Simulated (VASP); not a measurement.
# HfN in VASP: a series of runs, part 2 of 2

VASP 6.6.1. The steps go on from the part before.

**3. Single point, LDA**

The input, INCAR:

```
PREC     = Accurate       # precision mode
ENCUT    = 640            # plane-wave cutoff, eV
EDIFF    = 1E-6           # SCF threshold, eV
ISMEAR   = 0              # smearing method
SIGMA    = 0.05           # smearing width, eV
LREAL    = False          # projectors in reciprocal space
LASPH    = True           # aspherical terms in the spheres
NELM     = 300            # most SCF steps
ALGO     = Normal         # electronic algorithm
ISIF     = 2              # what is computed and relaxed
LWAVE    = False          # write WAVECAR
LCHARG   = False          # write CHGCAR
LDIPOL   = True         
IDIPOL   = 3            
DIPOL    = 0.5 0.5 0.499
NBANDS   = 48             # bands
GGA_COMPAT= False        
NELMDL   = -8           
AMIX     = 0.1          
BMIX     = 1E-4         
AMIX_MAG = 0.4          
BMIX_MAG = 1E-4         
KPAR     = 4
```

The input, KPOINTS:

```
regular mesh
0
Gamma
  21 21 1
```

The input, POSCAR:

```
HfN
1.0
    3.1947084400      0.0000000000      0.0000000000
   -1.5973542200      2.7666986600      0.0000000000
    0.0000000000      0.0000000000     31.7381083532
N Hf
5 5
Direct
    0.3333333337      0.6666666675      0.3150786395
    0.0000000000      0.0000000000      0.3972659150
    0.6666666663      0.3333333337      0.4794531811
    0.3333333337      0.6666666675      0.5595625110
    0.0000000000      0.0000000000      0.6402391748
    0.6666666663      0.3333333337      0.3561722772
    0.3333333337      0.6666666675      0.4383595434
    0.0000000000      0.0000000000      0.5189099879
    0.6666666663      0.3333333337      0.6010171379
    0.3333333337      0.6666666675      0.6789657971
```

Potentials or basis: VASP PAW LDA potentials, release 64 (N, Hf_pv).

On the command line:

```
cat potpaw_LDA.64/N/POTCAR potpaw_LDA.64/Hf_pv/POTCAR > POTCAR
mpirun -np 4 vasp_std > vasp.out
```

OUTCAR:

```text
PREC = Accurate
   ENCUT = 640
   EDIFF = 1E-6
   ISMEAR = 0
   LREAL = False
   LASPH = True
   NELM = 300
   ISIF = 2
   NELMDL = -8
   AMIX = 0.1
   AMIX_MAG = 0.4

 ion  position               nearest neighbor table
   1  0.333  0.667  0.315-   6 2.26   6 2.26   6 2.26
   2  0.000  0.000  0.397-   7 2.26   7 2.26   7 2.26   6 2.26   6 2.26   6 2.26
   3  0.667  0.333  0.479-   8 2.23   8 2.23   8 2.23   7 2.26   7 2.26   7 2.26
   4  0.333  0.667  0.560-   8 2.25   8 2.25   8 2.25   9 2.27   9 2.27   9 2.27
   5  0.000  0.000  0.640-  10 2.22  10 2.22  10 2.22   9 2.23   9 2.23   9 2.23
   6  0.667  0.333  0.356-   1 2.26   2 2.26   1 2.26   2 2.26   1 2.26   2 2.26   7 3.19   7 3.19
                             7 3.19
   7  0.333  0.667  0.438-   2 2.26   2 2.26   2 2.26   3 2.26   3 2.26   3 2.26   8 3.15   8 3.15
                             8 3.15   6 3.19   6 3.19   6 3.19
   8  0.000  0.000  0.519-   3 2.23   3 2.23   3 2.23   4 2.25   4 2.25   4 2.25   7 3.15   7 3.15
                             7 3.15   9 3.19   9 3.19   9 3.19
   9  0.667  0.333  0.601-   5 2.23   5 2.23   5 2.23   4 2.27   4 2.27   4 2.27  10 3.09  10 3.09
                            10 3.09   8 3.19   8 3.19   8 3.19
  10  0.333  0.667  0.679-   5 2.22   5 2.22   5 2.22   9 3.09   9 3.09   9 3.09

  LATTYP: Found a hexagonal cell.
 ALAT       =     3.1947084400
 C/A-ratio  =     9.9345868173

  Lattice vectors:

 A1 = (   3.1947084400,   0.0000000000,   0.0000000000)
 A2 = (  -1.5973542200,   2.7666986600,   0.0000000000)
 A3 = (   0.0000000000,   0.0000000000,  31.7381083532)

Analysis of symmetry for initial positions (statically):
=====================================================================
 Subroutine PRICEL returns:
 Original cell was already a primitive cell.

 Routine SETGRP: Setting up the symmetry group for a
 hexagonal supercell.

 Subroutine GETGRP returns: Found  6 space group operations
 (whereof  6 operations were pure point group operations)
 out of a pool of 24 trial point group operations.

The static configuration has the point symmetry C_3v.

Analysis of symmetry for dynamics (positions and initial velocities):
=====================================================================
 Subroutine PRICEL returns:
 Original cell was already a primitive cell.

 Routine SETGRP: Setting up the symmetry group for a
 hexagonal supercell.

 Subroutine GETGRP returns: Found  6 space group operations
 (whereof  6 operations were pure point group operations)
 out of a pool of 24 trial point group operations.

The dynamic configuration has the point symmetry C_3v.

 Subroutine INISYM returns: Found  6 space group operations
 (whereof  6 operations are pure point group operations),
 and found     1 'primitive' translations

----------------------------------------------------------------------------------------

                                     Primitive cell

  volume of cell :     280.5267

  direct lattice vectors                    reciprocal lattice vectors
     3.194708440  0.000000000  0.000000000     0.313017610  0.180720802  0.000000000
    -1.597354220  2.766698660  0.000000000     0.000000000  0.361441603  0.000000000
     0.000000000  0.000000000 31.738108353     0.000000000  0.000000000  0.031507864

  length of vectors
     3.194708440  3.194708434 31.738108353     0.361441603  0.361441603  0.031507864

  position of ions in fractional coordinates (direct lattice)
     0.333333334  0.666666668  0.315078640
     0.000000000  0.000000000  0.397265915
[... 87 lines left out ...]
   ISPIN  =      1    spin polarized calculation?
   LNONCOLLINEAR =      F non collinear calculations
   LSORBIT =      F    spin-orbit coupling
   LASPH  =      T    aspherical Exc in radial PAW
   ENCUT  =  640.0 eV  47.04 Ry    6.86 a.u.   6.59  6.59 65.47*2*pi/ulx,y,z
   NELM   =    300;   NELMIN=  2; NELMDL= -8     # of ELM steps
   EDIFF  = 0.1E-05   stopping-criterion for ELM
   LREAL  =      F    real-space projection
   EDIFFG = 0.1E-04   stopping-criterion for IOM
   NSW    =      0    number of steps for IOM
   IBRION =     -1    ionic relax: 0-MD 1-quasi-New 2-CG
   NFREE  =      0    steps in history (QN), initial steepest desc. (CG)
   ISIF   =      2    stress and relaxation
   ISYM   =      2    0-nonsym 1-usesym 2-fastsym
   POTIM  = 0.5000    time-step for ionic-motion
   TEBEG  =    0.0;   TEEND  =   0.0 temperature during run
   PSTRESS=    0.0 pullay stress
   NELECT =      75.0000    total number of electrons
   NUPDOWN=      -1.0000    fix difference up-down
   EMIN   =  10.00;   EMAX   =-10.00  energy-range for DOS
   EFERMI =   0.00;   METHOD = LEGACY
   ISMEAR =     0;   SIGMA  =   0.05  broadening in eV -4-tet -1-fermi 0-gaus
   EFERMI_NEDOS =   21; number of points for ismear=-14 and -15
   IALGO  =     38    algorithm
   IMIX   =      4    mixing-type and parameters
     AMIX     =   0.10;   BMIX     =  0.00
     AMIX_MAG =   0.40;   BMIX_MAG =  0.00
  volume/ion in A,a.u.               =      28.05       189.31
  Fermi-wavevector in a.u.,A,eV,Ry     =   1.054639  1.992979 15.133266  1.112264
  Thomas-Fermi vector in A             =   2.189807
   LORBIT       =      0    0 simple, 1 ext, 2 COOP (PROOUT), +10 PAW based schemes
   GGA     = CA    functional components
   LHFCALC =     F    Hartree Fock is set to
   AEXX    =    0.0000 exact exchange contribution
   IVDW    =     0    specifies the selected vdW correction
   LEPSILON=     F    determine dielectric tensor
   LRPA    =     F    only Hartree local field effects (RPA)
 non-spin polarized calculation
 Gauss-broadening in eV      SIGMA  =   0.05
  energy-cutoff  :      640.00
  volume of cell :      280.53
 maximum number of plane-waves:     10475
 NGX is ok and might be reduce to    28

 dipolmoment           0.000000      0.000000      0.040442 electrons x Angstroem

 number of electron      75.0000003 magnetization

 dipolmoment           0.000000      0.000000     -0.191885 electrons x Angstroem

 Free energy of the ion-electron system (eV)
  ---------------------------------------------------
  ext. energy  EPLUGINS =         0.00000000
  ---------------------------------------------------
  free energy    TOTEN  =      -113.63196140 eV

  energy without entropy =     -113.62365378  energy(sigma->0) =     -113.62780759

 E-fermi :  -0.8426     XC(G=0):  -6.0701

 val. band max:       -0.8482146167   @ k =   0.3810   0.2381   0.0000
 cond. band min:      -0.8306582747   @ k =   0.2381   0.1905   0.0000
 fundamental gap:      0.0175563420
 Fermi energy:        -0.8425695857

 k-point     1 :       0.0000    0.0000    0.0000
  band No.  band energies     occupation
      1     -32.5816      2.00000
      2     -32.3179      2.00000
      3     -31.9495      2.00000
      4     -31.7558      2.00000
      5     -31.7558      2.00000
      6     -31.6921      2.00000
[... 1213 lines left out ...]
     47       2.5457      0.00000
     48       2.7801      0.00000

 [... further k-points ...]

------------------------ aborting loop because EDIFF is reached ----------------------------------------

 vacuum level on the upper side and lower side of the slab       (xc-potential included)        -1.988         1.831

  FORCE on cell =-STRESS in cart. coord.  units (eV):
  Direction    XX          YY          ZZ          XY          YZ          ZX
  --------------------------------------------------------------------------------------
  -------------------------------------------------------------------------------------
  Total       -7.4611606     -7.4611606     -7.0008694     -0.0000000      0.0000000      0.0000000
  in kB      -42.6130720    -42.6130717    -39.9842020     -0.0000000      0.0000000      0.0000000
  external PRESSURE =     -41.7367819 kB  Pullay stress =       0.0000000 kB

 VOLUME and BASIS-vectors are now :
 -----------------------------------------------------------------------------
  energy-cutoff  :      640.00
  volume of cell :      280.53
      direct lattice vectors                 reciprocal lattice vectors
     3.194708440  0.000000000  0.000000000     0.313017610  0.180720802  0.000000000
    -1.597354220  2.766698660  0.000000000     0.000000000  0.361441603  0.000000000
     0.000000000  0.000000000 31.738108353     0.000000000  0.000000000  0.031507864

 POSITION                                       TOTAL-FORCE (eV/Angst)
 -----------------------------------------------------------------------------------
     -0.00000      1.84447     10.00000         0.000000     -0.000000      5.554196
      0.00000      0.00000     12.60847        -0.000000      0.000000      1.314642
      1.59735      0.92223     15.21694         0.000000     -0.000000     -0.365808
     -0.00000      1.84447     17.75946        -0.000000      0.000000      0.074094
      0.00000      0.00000     20.31998        -0.000000      0.000000     -0.103094
      1.59735      0.92223     11.30423        -0.000000      0.000000     -6.674366
     -0.00000      1.84447     13.91270        -0.000000      0.000000      0.292435
      0.00000      0.00000     16.46922        -0.000000      0.000000     -0.108965
      1.59735      0.92223     19.07515        -0.000000      0.000000      0.047921
     -0.00000      1.84447     21.54909        -0.000000     -0.000000     -0.031056
 -----------------------------------------------------------------------------------
    total drift:                                0.000002     -0.000005     -0.033290

  FREE ENERGIE OF THE ION-ELECTRON SYSTEM (eV)
  ---------------------------------------------------
  free  energy   TOTEN  =      -113.6319614041 eV

  energy  without entropy=     -113.6236537787  energy(sigma->0) =     -113.62780759

 vacuum level on the upper side and lower side of the slab         3.897         7.768
```

Wall time 2.2 h (4 MPI ranks of Intel Xeon Platinum 8375C at 2.90GHz (Ice Lake), shared host); peak memory 0.85 GiB.

Results:

```
Free energy            : -113.6320 eV
Largest force          : 6.674 eV/Å
Band gap on the k mesh : zero (an odd number of electrons rules out a gap without spin polarisation)
```

Forces on the atoms (eV/Å):
```
N    0.000  0.000  5.554
N    0.000  0.000  1.315
N    0.000  0.000 -0.366
N    0.000  0.000  0.074
N    0.000  0.000 -0.103
Hf   0.000  0.000 -6.674
Hf   0.000  0.000  0.292
Hf   0.000  0.000 -0.109
Hf   0.000  0.000  0.048
Hf   0.000  0.000 -0.031
```

Caveat: spin-orbit coupling is left out, which moves the levels of the heavy elements; an odd number of electrons without spin polarisation forces a metal; a magnetic or distorted state may lie lower.
